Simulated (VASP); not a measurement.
Mg2ZnO3, 6 atoms in the cell. Symmetry: Immm, No. 71, orthorhombic system. The conventional cell has a = 3.030 Å, b = 4.277 Å, c = 9.074 Å, α = 90.00°, β = 90.00°, γ = 90.00°. Mg (site symmetry mm2) has 6 O at 2.12 to 2.14 Å within 2.8 Å. Within 2.8 Å of Zn (site symmetry mmm) lie 6 O at 2.14 to 2.17 Å. O (site symmetry mmm) has 4 Mg at 2.13 Å and 2 Zn at 2.14 Å within 2.8 Å. Within 2.8 Å of O (site symmetry mm2) lie 4 Mg at 2.12 to 2.14 Å and 2 Zn at 2.17 Å. 

```yaml
Program: VASP 6.6.1
Task: single point
Functional: revPBE
Potentials_or_basis: VASP PAW PBE potentials, release 64 (Mg, Zn, O)
Cutoff: 600 eV
k_mesh: 10 × 10 × 10
Occupations: gaussian, width 0.02 eV
Spin: no spin polarisation
Dipole_correction: no
Further_INCAR_settings: ALGO = Normal; EDIFF = 1e-06; NBANDS = 26
```

Potentials or basis: VASP PAW PBE potentials, release 64 (Mg, Zn, O).

Run with:

```bash
$ cat potpaw_PBE.64/Mg/POTCAR potpaw_PBE.64/Zn/POTCAR potpaw_PBE.64/O/POTCAR > POTCAR
$ mpirun -np 1 vasp_std > vasp.out
```

Hardware: 1 thread of Oxide Virtual Turin-like Processor, with other jobs on the host.

Estimate the wall time of this run.

It took 12 min on 1 thread of Oxide Virtual Turin-like Processor, with other jobs on the host, peak memory 0.45 GiB. Counts: scf iterations 14, k points 171.
